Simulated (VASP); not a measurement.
# Ta (Im-3m) in VASP: relaxation of cell and atoms with PBEsol+D3(BJ)

Aim: the relaxation of cell and atoms of Ta with PBEsol+D3(BJ).

Program: VASP 6.6.1. These are calculated values, not measurements. Logs are shortened: lines on timing, memory, paths and dates and some standing lists are left out, and cuts for length are marked.

**1. The cell of the first run**

It takes space group Im-3m (No. 229, cubic). Conventional cell: a = 3.238 Å, b = 3.238 Å, c = 3.238 Å, α = 90.00°, β = 90.00°, γ = 90.00°. Within 3.7 Å of Ta (site symmetry m-3m) lie 14 Ta at 2.80 to 3.24 Å.

**2. Relaxation of cell and atoms, PBEsol+D3(BJ)**

Contents of INCAR:

```
SYSTEM = Ta
PREC = Accurate
ENCUT = 500
EDIFF = 1E-7
ISMEAR = 0
SIGMA = 0.1
LREAL = .False.
LASPH = .True.
NELM = 120
ALGO = Normal
ISIF = 3
LWAVE = .False.
LCHARG = .False.
GGA = PS
IVDW = 12
IBRION = 2
NSW = 100
EDIFFG = -0.002
GGA_COMPAT = .False.
NELMIN = 4
```

Contents of KPOINTS:

```
Automatic mesh
0
Gamma
  18 18 18
  0 0 0
```

Contents of POSCAR:

```
Ta
1.0
   -1.6188802513      1.6188802513      1.6188802513
    1.6188802513     -1.6188802513      1.6188802513
    1.6188802513      1.6188802513     -1.6188802513
Ta
1
Direct
    0.0000000000      0.0000000000      0.0000000000
```

Potentials or basis: VASP PAW PBE potentials, release 64 (Ta_pv).

Launch:

```sh
cat potpaw_PBE.64/Ta_pv/POTCAR > POTCAR
mpirun -np 1 vasp_std > vasp.out
```

OUTCAR:

```text
SYSTEM = Ta
   PREC = Accurate
   ENCUT = 500
   EDIFF = 1E-7
   ISMEAR = 0
   LREAL = .False.
   LASPH = .True.
   NELM = 120
   ISIF = 3
   GGA = PS
   IVDW = 12
   IBRION = 2
   NSW = 100
   EDIFFG = -0.002
   NELMIN = 4
 IVDW          = 12

 ion  position               nearest neighbor table
   1  0.000  0.000  0.000-

  LATTYP: Found a body centered cubic cell.
 ALAT       =     3.2377605026

  Lattice vectors:

 A1 = (  -1.6188802513,   1.6188802513,   1.6188802513)
 A2 = (   1.6188802513,  -1.6188802513,   1.6188802513)
 A3 = (   1.6188802513,   1.6188802513,  -1.6188802513)

Analysis of symmetry for initial positions (statically):
=====================================================================
 Subroutine PRICEL returns:
 Original cell was already a primitive cell.

 Routine SETGRP: Setting up the symmetry group for a
 body centered cubic supercell.

 Subroutine GETGRP returns: Found 48 space group operations
 (whereof 48 operations were pure point group operations)
 out of a pool of 48 trial point group operations.

The static configuration has the point symmetry O_h .

Analysis of symmetry for dynamics (positions and initial velocities):
=====================================================================
 Subroutine PRICEL returns:
 Original cell was already a primitive cell.

 Routine SETGRP: Setting up the symmetry group for a
 body centered cubic supercell.

 Subroutine GETGRP returns: Found 48 space group operations
 (whereof 48 operations were pure point group operations)
 out of a pool of 48 trial point group operations.

The dynamic configuration has the point symmetry O_h .

 Subroutine INISYM returns: Found 48 space group operations
 (whereof 48 operations are pure point group operations),
 and found     1 'primitive' translations

----------------------------------------------------------------------------------------

                                     Primitive cell

  volume of cell :      16.9709

  direct lattice vectors                    reciprocal lattice vectors
    -1.618880251  1.618880251  1.618880251     0.000000000  0.308855457  0.308855457
     1.618880251 -1.618880251  1.618880251     0.308855457  0.000000000  0.308855457
     1.618880251  1.618880251 -1.618880251     0.308855457  0.308855457  0.000000000

  length of vectors
     2.803982847  2.803982847  2.803982847     0.436787576  0.436787576  0.436787576

  position of ions in fractional coordinates (direct lattice)
     0.000000000  0.000000000  0.000000000

  ion indices of the primitive-cell ions
   primitive index   ion index
[... 63 lines left out ...]
 SYSTEM =  Ta
   PREC   = accura    normal or accurate (medium, high low for compatibility)
   ISTART =      0    job   : 0-new  1-cont  2-samecut
   ICHARG =      2    charge: 1-file 2-atom 10-const
   ISPIN  =      1    spin polarized calculation?
   LNONCOLLINEAR =      F non collinear calculations
   LSORBIT =      F    spin-orbit coupling
   LASPH  =      T    aspherical Exc in radial PAW
   ENCUT  =  500.0 eV  36.75 Ry    6.06 a.u.   5.11  5.11  5.11*2*pi/ulx,y,z
   NELM   =    120;   NELMIN=  4; NELMDL= -5     # of ELM steps
   EDIFF  = 0.1E-06   stopping-criterion for ELM
   LREAL  =      F    real-space projection
   EDIFFG = -.2E-02   stopping-criterion for IOM
   NSW    =    100    number of steps for IOM
   IBRION =      2    ionic relax: 0-MD 1-quasi-New 2-CG
   NFREE  =      1    steps in history (QN), initial steepest desc. (CG)
   ISIF   =      3    stress and relaxation
   ISYM   =      2    0-nonsym 1-usesym 2-fastsym
   POTIM  = 0.5000    time-step for ionic-motion
   TEBEG  =    0.0;   TEEND  =   0.0 temperature during run
   PSTRESS=    0.0 pullay stress
   NELECT =      11.0000    total number of electrons
   NUPDOWN=      -1.0000    fix difference up-down
   EMIN   =  10.00;   EMAX   =-10.00  energy-range for DOS
   EFERMI =   0.00;   METHOD = LEGACY
   ISMEAR =     0;   SIGMA  =   0.10  broadening in eV -4-tet -1-fermi 0-gaus
   EFERMI_NEDOS =   21; number of points for ismear=-14 and -15
   IALGO  =     38    algorithm
   IMIX   =      4    mixing-type and parameters
     AMIX     =   0.40;   BMIX     =  1.00
     AMIX_MAG =   1.60;   BMIX_MAG =  1.00
  volume/ion in A,a.u.               =      16.97       114.53
  Fermi-wavevector in a.u.,A,eV,Ry     =   1.416786  2.677338 27.310747  2.007283
  Thomas-Fermi vector in A             =   2.538084
   LORBIT       =      0    0 simple, 1 ext, 2 COOP (PROOUT), +10 PAW based schemes
   GGA     = PS    functional components
   LHFCALC =     F    Hartree Fock is set to
   AEXX    =    0.0000 exact exchange contribution
   IVDW    =    12    specifies the selected vdW correction
   LEPSILON=     F    determine dielectric tensor
   LRPA    =     F    only Hartree local field effects (RPA)
 conjugate gradient relaxation of ions
 non-spin polarized calculation
 Gauss-broadening in eV      SIGMA  =   0.10
  energy-cutoff  :      500.00
  volume of cell :       16.97
 maximum number of plane-waves:       444
   NGX = 11   NGY = 11   NGZ = 11

--------------------------------------- Ionic step        1  -------------------------------------------

 number of electron      10.9999999 magnetization

 Free energy of the ion-electron system (eV)
  ---------------------------------------------------
  ext. energy  EPLUGINS =         0.00000000
  ---------------------------------------------------
  free energy    TOTEN  =       -12.53597359 eV

  energy without entropy =      -12.53048148  energy(sigma->0) =      -12.53322753

------------------------ aborting loop because EDIFF is reached ----------------------------------------

 Edisp (eV)   -0.77292

 E8    (eV) :    -0.5744
[... 69 lines left out ...]
--------------------------------------- Ionic step        3  -------------------------------------------

 number of electron      11.0000000 magnetization

 Free energy of the ion-electron system (eV)
  ---------------------------------------------------
  ext. energy  EPLUGINS =         0.00000000
  ---------------------------------------------------
  free energy    TOTEN  =       -12.54273151 eV

  energy without entropy =      -12.53716720  energy(sigma->0) =      -12.53994936

 E-fermi :   5.7471     XC(G=0): -12.9952

 val. band max:        5.7406626869   @ k =  -0.2778   0.3889   0.1111
 cond. band min:       5.7509865583   @ k =  -0.2222   0.2222   0.0556
 fundamental gap:      0.0103238714
 Fermi energy:         5.7471357275

 k-point     1 :       0.0000    0.0000    0.0000
  band No.  band energies     occupation
      1     -27.0699      2.00000
      2     -27.0699      2.00000
      3     -27.0699      2.00000
      4      -2.3808      2.00000
      5       6.4626      0.00000
      6       6.4626      0.00000
      7       6.4626      0.00000
      8       9.9204      0.00000
      9       9.9204      0.00000
[... 265 lines left out ...]
 k-point    24 :       0.3889    0.1111   -0.0000
  band No.  band energies     occupation
      1     -28.3808      2.00000
      2     -27.5565      2.00000
      3     -27.1421      2.00000
      4       1.5499      2.00000
      5       4.1703      2.00000
      6       6.5715      0.00000
      7       9.6888      0.00000
      8      11.0876      0.00000
      9      14.1677      0.00000

 [... further k-points ...]

------------------------ aborting loop because EDIFF is reached ----------------------------------------

 Edisp (eV)   -0.76689

 E8    (eV) :    -0.5699
[... 24 lines left out ...]
  FREE ENERGIE OF THE ION-ELECTRON SYSTEM (eV)
  ---------------------------------------------------
  free  energy   TOTEN  =       -13.3096220799 eV

  energy  without entropy=      -13.3040577640  energy(sigma->0) =      -13.30683992

 reached required accuracy - stopping structural energy minimisation
```

Run time: 52 s. Hardware: 1 thread of Intel Xeon (Emerald Rapids), shared host; peak memory 0.16 GiB.

Results:

- Free energy: -13.3096 eV
- Relaxed volume: 17.10 Å³/atom
- Relaxed cell: a = 2.811 Å, b = 2.811 Å, c = 2.811 Å, α = 109.47°, β = 109.47°, γ = 109.47°
- Space group after relaxing (to 0.1 Å): Im-3m (No. 229)
- Energy gained by relaxing: 0.7 meV/atom
- Ionic steps: 3
- Pressure after relaxing: 0.0 GPa
- Band gap on the k mesh: zero (an odd number of electrons rules out a gap without spin polarisation)
- Dispersion energy per atom: -0.767 eV

Step by step:
```csv
step,energy change (eV),largest force (eV/Å),pressure (GPa),volume (Å³)
1,0.0000,0.0000,1.77,16.97
2,0.0037,0.0000,-4.14,17.44
3,-0.0007,0.0000,0.00,17.10
```

Final structure:
```cif
data_structure
_symmetry_space_group_name_H-M 'P 1'
_symmetry_Int_Tables_number 1
_cell_length_a 2.8113
_cell_length_b 2.8113
_cell_length_c 2.8113
_cell_angle_alpha 109.471
_cell_angle_beta 109.471
_cell_angle_gamma 109.471
_cell_volume 17.10
loop_
_atom_site_label
_atom_site_type_symbol
_atom_site_fract_x
_atom_site_fract_y
_atom_site_fract_z
_atom_site_occupancy
Ta1 Ta 0.00000 0.00000 0.00000 1
```

Levels at points of the mesh, in eV from the Fermi level:
```
           k point  band 2  band 3  band 4  band 5  band 6  band 7  band 8  band 9
(0.00, 0.00, 0.00)  -32.82  -32.82   -8.13    0.72    0.72    0.72    4.17    4.17
(0.50, 0.00, 0.00)  -33.26  -32.83   -4.63   -1.72    1.86    4.09    5.18    8.33
(0.50, 0.50, 0.50)  -33.78  -33.78   -4.13   -4.13    7.28    7.28    7.28    9.15
```

Caveat: the PAW data sets were made with another functional, which shifts forces and pressure a little; spin-orbit coupling is left out, which moves the levels of the heavy elements.
